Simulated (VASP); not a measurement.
Write the native input for VASP 6.6.1 that does the following.

| Item | Value |
| --- | --- |
| Task | single point |
| Functional | PBEsol |
| Potentials or basis | VASP PAW PBE potentials, release 64 (Ru_pv) |
| Cutoff | 500 eV |
| k mesh | 18 × 18 × 10 |
| Occupations | methfessel-paxton, width 0.15 eV |
| Spin | no spin polarisation |
| Dipole correction | no |
| Further INCAR settings | ALGO = Normal; EDIFF = 1e-06; NBANDS = 21 |

The structure of Ru lies in POSCAR:

```
Ru
1.0
    2.6896847532      0.0000000000      0.0000000000
   -1.3448423766      2.3293353245      0.0000000000
    0.0000000000      0.0000000000      4.2523798378
Ru
2
Direct
    0.3086695721      0.6867153044      0.2500000000
    0.6913304279      0.3132846956      0.7500000000
```

The input as run:

INCAR

```
SYSTEM = Ru
PREC = Accurate
ENCUT = 500
EDIFF = 1E-6
ISMEAR = 1
SIGMA = 0.15
LREAL = .False.
LASPH = .True.
NELM = 120
ALGO = Normal
ISIF = 2
LWAVE = .False.
LCHARG = .False.
GGA = PS
NBANDS = 21
GGA_COMPAT = .False.
```

KPOINTS

```
regular mesh
0
Gamma
  18 18 10
  0 0 0
```

Potentials or basis: VASP PAW PBE potentials, release 64 (Ru_pv).

Launch:

```bash
$ cat potpaw_PBE.64/Ru_pv/POTCAR > POTCAR
$ mpirun -np 1 vasp_std > vasp.out
```

Results of the run:

| Item | Value |
| --- | --- |
| Pressure | 2.0 GPa |
| Largest force | 1.620 eV/Å |
| Band gap on the k mesh | zero (bands 14 and 15 overlap by 3.19 eV) |

Caveat: the stress differs along the axes, from -1 to 5 GPa; the PAW data sets were made with another functional, which shifts forces and pressure a little.

It took 3.6 min on 1 thread of Oxide Virtual Turin-like Processor, on a shared host, peak memory 0.44 GiB.
